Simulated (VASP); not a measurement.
# CdPtC6N6 (Fm-3m) in VASP: single point with PBE

Aim: the single point of CdPtC6N6 with PBE.

Program: VASP 6.6.1. These are calculated values, not measurements. Logs are shortened: lines on timing, memory, paths and dates and some standing lists are left out, and cuts for length are marked.

### 1 The cell of the first run

It takes space group Fm-3m (No. 225, cubic). Conventional cell: a = 10.929 Å, b = 10.929 Å, c = 10.929 Å, α = 90.00°, β = 90.00°, γ = 90.00°. Within 3.0 Å of Cd (site symmetry m-3m) lie 6 N at 2.30 Å. Pt (site symmetry m-3m) has 6 C at 2.00 Å within 2.7 Å. C (site symmetry 4mm) has 1 N at 1.16 Å within 1.6 Å. Within 1.6 Å of N (site symmetry 4mm) lie 1 C at 1.16 Å.

### 2 Single point, PBE

INCAR

```
SYSTEM = CdPtC6N6
PREC     = Accurate       ! precision mode
ENCUT    = 520            ! plane-wave cutoff, eV
EDIFF    = 1E-6           ! SCF threshold, eV
ISMEAR   = -1             ! smearing method
SIGMA    = 0.05           ! smearing width, eV
LREAL    = .False.        ! projectors in reciprocal space
LASPH    = .True.         ! aspherical terms in the spheres
NELM     = 80             ! most SCF steps
ALGO     = Normal         ! electronic algorithm
ISIF     = 2              ! what is computed and relaxed
LWAVE    = .False.        ! write WAVECAR
LCHARG   = .True.         ! write CHGCAR
GGA      = PE             ! functional
LELF     = .True.         ! ELF
LVHAR    = .True.       
NBANDS   = 51             ! bands
```

KPOINTS

```
regular mesh
0
Gamma
  5 5 5
  0 0 0
```

POSCAR

```
CdPtC6N6
1.0
    0.0000000000      5.4645000000      5.4645000000
    5.4645000000      0.0000000000      5.4645000000
    5.4645000000      5.4645000000      0.0000000000
Cd Pt C N
1 1 6 6
Direct
    0.5000000000      0.5000000000      0.5000000000
    0.0000000000      0.0000000000      0.0000000000
    0.1833881846      0.1833881846      0.8166118154
    0.8166118154      0.8166118154      0.1833881846
    0.8166118154      0.1833881846      0.1833881846
    0.1833881846      0.8166118154      0.8166118154
    0.1833881846      0.8166118154      0.1833881846
    0.8166118154      0.1833881846      0.8166118154
    0.2892475474      0.2892475474      0.7107524526
    0.7107524526      0.7107524526      0.2892475474
    0.7107524526      0.2892475474      0.2892475474
    0.2892475474      0.7107524526      0.7107524526
    0.2892475474      0.7107524526      0.2892475474
    0.7107524526      0.2892475474      0.7107524526
```

Potentials or basis: VASP PAW PBE potentials, release 64 (Cd, Pt, C, N).

Command:

```console
$ cat potpaw_PBE.64/Cd/POTCAR potpaw_PBE.64/Pt/POTCAR potpaw_PBE.64/C/POTCAR potpaw_PBE.64/N/POTCAR > POTCAR
$ mpirun -np 1 vasp_std > vasp.out
```

OUTCAR:

```text
SYSTEM = CdPtC6N6
   PREC = Accurate
   ENCUT = 520
   EDIFF = 1E-6
   ISMEAR = -1
   LREAL = .False.
   LASPH = .True.
   NELM = 80
   ISIF = 2
   GGA = PE

 ion  position               nearest neighbor table
   1  0.500  0.500  0.500-   9 2.30  10 2.30  11 2.30  12 2.30  13 2.30  14 2.30
   2  0.000  0.000  0.000-   3 2.00   4 2.00   5 2.00   6 2.00   7 2.00   8 2.00
   3  0.183  0.183  0.817-   9 1.16   2 2.00
   4  0.817  0.817  0.183-  10 1.16   2 2.00
   5  0.817  0.183  0.183-  11 1.16   2 2.00
   6  0.183  0.817  0.817-  12 1.16   2 2.00
   7  0.183  0.817  0.183-  13 1.16   2 2.00
   8  0.817  0.183  0.817-  14 1.16   2 2.00
   9  0.289  0.289  0.711-   3 1.16   1 2.30
  10  0.711  0.711  0.289-   4 1.16   1 2.30
  11  0.711  0.289  0.289-   5 1.16   1 2.30
  12  0.289  0.711  0.711-   6 1.16   1 2.30
  13  0.289  0.711  0.289-   7 1.16   1 2.30
  14  0.711  0.289  0.711-   8 1.16   1 2.30

  LATTYP: Found a face centered cubic cell.
 ALAT       =    10.9290000000

  Lattice vectors:

 A1 = (   0.0000000000,   5.4645000000,   5.4645000000)
 A2 = (   5.4645000000,   0.0000000000,   5.4645000000)
 A3 = (   5.4645000000,   5.4645000000,   0.0000000000)

Analysis of symmetry for initial positions (statically):
=====================================================================
 Subroutine PRICEL returns:
 Original cell was already a primitive cell.

 Routine SETGRP: Setting up the symmetry group for a
 face centered cubic supercell.

 Subroutine GETGRP returns: Found 48 space group operations
 (whereof 48 operations were pure point group operations)
 out of a pool of 48 trial point group operations.

The static configuration has the point symmetry O_h .

Analysis of symmetry for dynamics (positions and initial velocities):
=====================================================================
 Subroutine PRICEL returns:
 Original cell was already a primitive cell.

 Routine SETGRP: Setting up the symmetry group for a
 face centered cubic supercell.

 Subroutine GETGRP returns: Found 48 space group operations
 (whereof 48 operations were pure point group operations)
 out of a pool of 48 trial point group operations.

The dynamic configuration has the point symmetry O_h .

 Subroutine INISYM returns: Found 48 space group operations
 (whereof 48 operations are pure point group operations),
 and found     1 'primitive' translations

----------------------------------------------------------------------------------------

                                     Primitive cell

  volume of cell :     326.3482

  direct lattice vectors                    reciprocal lattice vectors
     0.000000000  5.464500000  5.464500000    -0.091499680  0.091499680  0.091499680
     5.464500000  0.000000000  5.464500000     0.091499680 -0.091499680  0.091499680
     5.464500000  5.464500000  0.000000000     0.091499680  0.091499680 -0.091499680

  length of vectors
     7.727970012  7.727970012  7.727970012     0.158482094  0.158482094  0.158482094

  position of ions in fractional coordinates (direct lattice)
     0.500000000  0.500000000  0.500000000
     0.000000000  0.000000000  0.000000000
     0.183388185  0.183388185  0.816611815
     0.816611815  0.816611815  0.183388185
     0.816611815  0.183388185  0.183388185
     0.183388185  0.816611815  0.816611815
     0.183388185  0.816611815  0.183388185
     0.816611815  0.183388185  0.816611815
     0.289247547  0.289247547  0.710752453
     0.710752453  0.710752453  0.289247547
     0.710752453  0.289247547  0.289247547
     0.289247547  0.710752453  0.710752453
     0.289247547  0.710752453  0.289247547
     0.710752453  0.289247547  0.710752453

  ion indices of the primitive-cell ions
   primitive index   ion index
                 1           1
                 2           2
                 3           3
                 4           4
                 5           5
                 6           6
                 7           7
                 8           8
                 9           9
                10          10
                11          11
                12          12
                13          13
                14          14

----------------------------------------------------------------------------------------

 KPOINTS: regular mesh

Automatic generation of k-mesh.
 Grid dimensions read from file:
 generate k-points for:    5    5    5

 Generating k-lattice:

  Cartesian coordinates                     Fractional coordinates (reciprocal lattice)
    -0.018299936  0.018299936  0.018299936     0.200000000  0.000000000  0.000000000
     0.018299936 -0.018299936  0.018299936     0.000000000  0.200000000  0.000000000
     0.018299936  0.018299936 -0.018299936     0.000000000  0.000000000  0.200000000

  Length of vectors
     0.031696419  0.031696419  0.031696419

  Shift w.r.t. Gamma in fractional coordinates (k-lattice)
     0.000000000  0.000000000  0.000000000

 Subroutine IBZKPT returns following result:
 ===========================================

 Found     10 irreducible k-points:

 Following reciprocal coordinates:
            Coordinates               Weight
  0.000000  0.000000  0.000000      1.000000
  0.200000  0.000000  0.000000      8.000000
  0.400000  0.000000  0.000000      8.000000
  0.200000  0.200000  0.000000      6.000000
  0.400000  0.200000  0.000000     24.000000
 -0.400000  0.200000  0.000000     24.000000
 -0.200000  0.200000  0.000000     12.000000
  0.400000  0.400000  0.000000      6.000000
 -0.400000  0.400000  0.000000     12.000000
 -0.400000  0.400000  0.200000     24.000000
   k-points           NKPTS =     10   k-points in BZ     NKDIM =     10   number of bands    NBANDS=     51
   number of dos      NEDOS =    301   number of ions     NIONS =     14
   total plane-waves  NPLWV = 216000
   dimension x,y,z NGX =    60 NGY =   60 NGZ =   60
   dimension x,y,z NGXF=   120 NGYF=  120 NGZF=  120
   ions per type =               1   1   6   6
   NGX,Y,Z   is equivalent  to a cutoff of  12.91, 12.91, 12.91 a.u.
   NGXF,Y,Z  is equivalent  to a cutoff of  25.81, 25.81, 25.81 a.u.
 SYSTEM =  CdPtC6N6
   PREC   = accura    normal or accurate (medium, high low for compatibility)
   ISTART =      0    job   : 0-new  1-cont  2-samecut
   ICHARG =      2    charge: 1-file 2-atom 10-const
   ISPIN  =      1    spin polarized calculation?
   LNONCOLLINEAR =      F non collinear calculations
   LSORBIT =      F    spin-orbit coupling
   LASPH  =      T    aspherical Exc in radial PAW
   ENCUT  =  520.0 eV  38.22 Ry    6.18 a.u.  14.37 14.37 14.37*2*pi/ulx,y,z
   NELM   =     80;   NELMIN=  2; NELMDL= -5     # of ELM steps
   EDIFF  = 0.1E-05   stopping-criterion for ELM
   LREAL  =      F    real-space projection
   EDIFFG = 0.1E-04   stopping-criterion for IOM
   NSW    =      0    number of steps for IOM
   IBRION =     -1    ionic relax: 0-MD 1-quasi-New 2-CG
   NFREE  =      0    steps in history (QN), initial steepest desc. (CG)
   ISIF   =      2    stress and relaxation
   ISYM   =      2    0-nonsym 1-usesym 2-fastsym
   POTIM  = 0.5000    time-step for ionic-motion
   TEBEG  =    0.0;   TEEND  =   0.0 temperature during run
   PSTRESS=    0.0 pullay stress
   NELECT =      76.0000    total number of electrons
   NUPDOWN=      -1.0000    fix difference up-down
   EMIN   =  10.00;   EMAX   =-10.00  energy-range for DOS
   EFERMI =   0.00;   METHOD = LEGACY
   ISMEAR =    -1;   SIGMA  =   0.05  broadening in eV -4-tet -1-fermi 0-gaus
   EFERMI_NEDOS =   21; number of points for ismear=-14 and -15
   IALGO  =     38    algorithm
   IMIX   =      4    mixing-type and parameters
     AMIX     =   0.40;   BMIX     =  1.00
     AMIX_MAG =   1.60;   BMIX_MAG =  1.00
  volume/ion in A,a.u.               =      23.31       157.31
  Fermi-wavevector in a.u.,A,eV,Ry     =   1.007207  1.903346 13.802660  1.014467
  Thomas-Fermi vector in A             =   2.139998
   LORBIT       =      0    0 simple, 1 ext, 2 COOP (PROOUT), +10 PAW based schemes
   GGA     = PE    functional components
[... 5 lines left out ...]
 non-spin polarized calculation
  energy-cutoff  :      520.00
  volume of cell :      326.35
 maximum number of plane-waves:      8802
 NGX is ok and might be reduce to    60
   NGX = 29   NGY = 29   NGZ = 29

 number of electron      76.0000008 magnetization

 Free energy of the ion-electron system (eV)
  ---------------------------------------------------
  ext. energy  EPLUGINS =         0.00000000
  ---------------------------------------------------
  free energy    TOTEN  =      -107.44771302 eV

  energy without entropy =     -107.44771302  energy(sigma->0) =     -107.44771302

 E-fermi :  -2.9148     XC(G=0):  -6.4677

 val. band max:       -4.0818705828   @ k =  -0.4000   0.2000   0.0000
 cond. band min:       1.2541060623   @ k =   0.4000   0.4000   0.0000
 fundamental gap:      5.3359766451
 Fermi energy:        -2.9147799407

 k-point     1 :       0.0000    0.0000    0.0000
  band No.  band energies     occupation
      1     -19.4529      2.00000
      2     -19.2885      2.00000
      3     -19.2884      2.00000
      4     -19.2884      2.00000
      5     -19.2616      2.00000
      6     -19.2616      2.00000
[... 42 lines left out ...]
     49       3.2571      0.00000
     50       3.2571      0.00000

 k-point     2 :       0.2000    0.0000    0.0000
  band No.  band energies     occupation
      1     -19.4386      2.00000
      2     -19.3038      2.00000
      3     -19.2859      2.00000
      4     -19.2859      2.00000
      5     -19.2643      2.00000
      6     -19.2643      2.00000
[... 42 lines left out ...]
     49       3.2681      0.00000
     50       3.3457      0.00000

 k-point     3 :       0.4000    0.0000    0.0000
  band No.  band energies     occupation
      1     -19.4031      2.00000
      2     -19.3411      2.00000
      3     -19.2795      2.00000
      4     -19.2795      2.00000
      5     -19.2709      2.00000
      6     -19.2709      2.00000
[... 42 lines left out ...]
     49       3.5240      0.00000
     50       3.8054      0.00000

 k-point     4 :       0.2000    0.2000    0.0000
  band No.  band energies     occupation
      1     -19.4350      2.00000
      2     -19.3005      2.00000
      3     -19.2887      2.00000
      4     -19.2887      2.00000
      5     -19.2688      2.00000
      6     -19.2614      2.00000
[... 254 lines left out ...]
     49       3.3780      0.00000
     50       3.9858      0.00000

 k-point     9 :      -0.4000    0.4000    0.0000
  band No.  band energies     occupation
      1     -19.3888      2.00000
      2     -19.3359      2.00000
      3     -19.2899      2.00000
      4     -19.2866      2.00000
      5     -19.2809      2.00000
      6     -19.2638      2.00000
[... 42 lines left out ...]
     49       3.3949      0.00000
     50       3.9312      0.00000

 k-point    10 :      -0.4000    0.4000    0.2000
  band No.  band energies     occupation
      1     -19.3889      2.00000
      2     -19.3407      2.00000
      3     -19.2894      2.00000
      4     -19.2856      2.00000
      5     -19.2743      2.00000
      6     -19.2667      2.00000
[... 42 lines left out ...]
     49       3.3794      0.00000
     50       3.9738      0.00000
 [bands above 50 left out]

------------------------ aborting loop because EDIFF is reached ----------------------------------------

  FORCE on cell =-STRESS in cart. coord.  units (eV):
  Direction    XX          YY          ZZ          XY          YZ          ZX
  --------------------------------------------------------------------------------------
  -------------------------------------------------------------------------------------
  Total        4.3679791      4.3679791      4.3679791     -0.0000000      0.0000000     -0.0000000
  in kB       21.4441997     21.4441997     21.4441997     -0.0000000      0.0000000     -0.0000000
  external PRESSURE =      21.4441997 kB  Pullay stress =       0.0000000 kB

 VOLUME and BASIS-vectors are now :
 -----------------------------------------------------------------------------
  energy-cutoff  :      520.00
  volume of cell :      326.35
      direct lattice vectors                 reciprocal lattice vectors
     0.000000000  5.464500000  5.464500000    -0.091499680  0.091499680  0.091499680
     5.464500000  0.000000000  5.464500000     0.091499680 -0.091499680  0.091499680
     5.464500000  5.464500000  0.000000000     0.091499680  0.091499680 -0.091499680

 POSITION                                       TOTAL-FORCE (eV/Angst)
 -----------------------------------------------------------------------------------
      5.46450      5.46450      5.46450        -0.000000     -0.000000      0.000000
      0.00000      0.00000      0.00000        -0.000000     -0.000000      0.000000
      5.46450      5.46450      2.00425        -0.000000     -0.000000     -0.488797
      5.46450      5.46450      8.92475        -0.000000     -0.000000      0.488797
      2.00425      5.46450      5.46450        -0.488797     -0.000000      0.000000
      8.92475      5.46450      5.46450         0.488797     -0.000000      0.000000
      5.46450      2.00425      5.46450        -0.000000     -0.488797      0.000000
      5.46450      8.92475      5.46450        -0.000000      0.488797      0.000000
      5.46450      5.46450      3.16119        -0.000000     -0.000000      0.410415
      5.46450      5.46450      7.76781        -0.000000     -0.000000     -0.410415
      3.16119      5.46450      5.46450         0.410415     -0.000000      0.000000
      7.76781      5.46450      5.46450        -0.410415     -0.000000      0.000000
      5.46450      3.16119      5.46450        -0.000000      0.410415      0.000000
      5.46450      7.76781      5.46450        -0.000000     -0.410415      0.000000
 -----------------------------------------------------------------------------------
    total drift:                                0.000000      0.000000      0.000000

  FREE ENERGIE OF THE ION-ELECTRON SYSTEM (eV)
  ---------------------------------------------------
  free  energy   TOTEN  =      -107.4477130180 eV

  energy  without entropy=     -107.4477130179  energy(sigma->0) =     -107.44771302
```

It took 5.2 min on 1 thread of AMD EPYC 7R43 (Zen 3), shared host; peak memory 0.56 GiB.

What came out:

```
Free energy            : -107.4477 eV
Pressure               : 2.1 GPa
Largest force          : 0.489 eV/Å
Band gap on the k mesh : 5.34 eV (least direct gap 5.48 eV)
```

Forces in eV/Å, atoms in the order of the input:
```
Cd   0.000  0.000  0.000
Pt   0.000  0.000  0.000
C    0.000  0.000 -0.489
C    0.000  0.000  0.489
C   -0.489  0.000  0.000
C    0.489  0.000  0.000
C    0.000 -0.489  0.000
C    0.000  0.489  0.000
N    0.000  0.000  0.410
N    0.000  0.000 -0.410
N    0.410  0.000  0.000
N   -0.410  0.000  0.000
N    0.000  0.410  0.000
N    0.000 -0.410  0.000
```

Caveat: spin-orbit coupling is left out, which moves the levels of the heavy elements; an odd mesh through Γ misses points on the zone boundary, where band edges can lie.
